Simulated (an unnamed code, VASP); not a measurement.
# One calculation of TePtS, two programs

```
Pt S Te
1.0
     3.77339    0.00000    0.00000
    -1.88669    3.26785    0.00000
     0.00000    0.00000   30.10577
Pt S Te
1 1 1
Cartesian
  0.0000 0.0000 9.0774
  0.0000 2.1786 10.2812
  1.8867 1.0893 7.6414
```

Alike in both runs: task single point; functional LDA; k mesh 6 × 6 × 1; no spin polarisation.

|  | VASP | unnamed code |
| --- | --- | --- |
| version | VASP 6.6.1 | unnamed code |
| potentials or method | VASP PAW LDA potentials, release 64 (Pt, S, Te) | plane waves, PAW |
| plane-wave cutoff (eV) | 520 | 420 |
| occupations | gaussian, width 0.01 eV | fixed |
| valence electrons in the cell | 22 | 40 |

```tsv
	VASP	unnamed code	unnamed code less VASP
gap on the k mesh at the Fermi level (eV)	0.92	0.92	+0.002
```

LDA's correlation is that of Perdew and Zunger in VASP and of Perdew and Wang (1992) in the unnamed code. VASP's potentials hold 22 valence electrons a cell and the unnamed code's 40, so a difference there can come from the potentials and not from the codes. The unnamed code's warnings: xc potential rough in thin density.

Spin-orbit coupling is off throughout.

Run times:

|  | VASP | unnamed code |
| --- | --- | --- |
| wall time | not given | 83 s |
| run on | 1 core | 2 threads |
| processor | Intel Xeon 8259CL | AMD EPYC 7R13 (Zen 3) |
| launch command | `mpirun -np 1 vasp_std > vasp.out` | `dft run input.yaml --threads 2 --pin off --max-ram 29491MiB --backend cpu --events-out ev --progress --plain --runs-dir out` |

Each run was timed once on a shared host, so it is rough. A time includes anything else that the run computed. The unnamed code was a development build. These times show the scale of the cost.
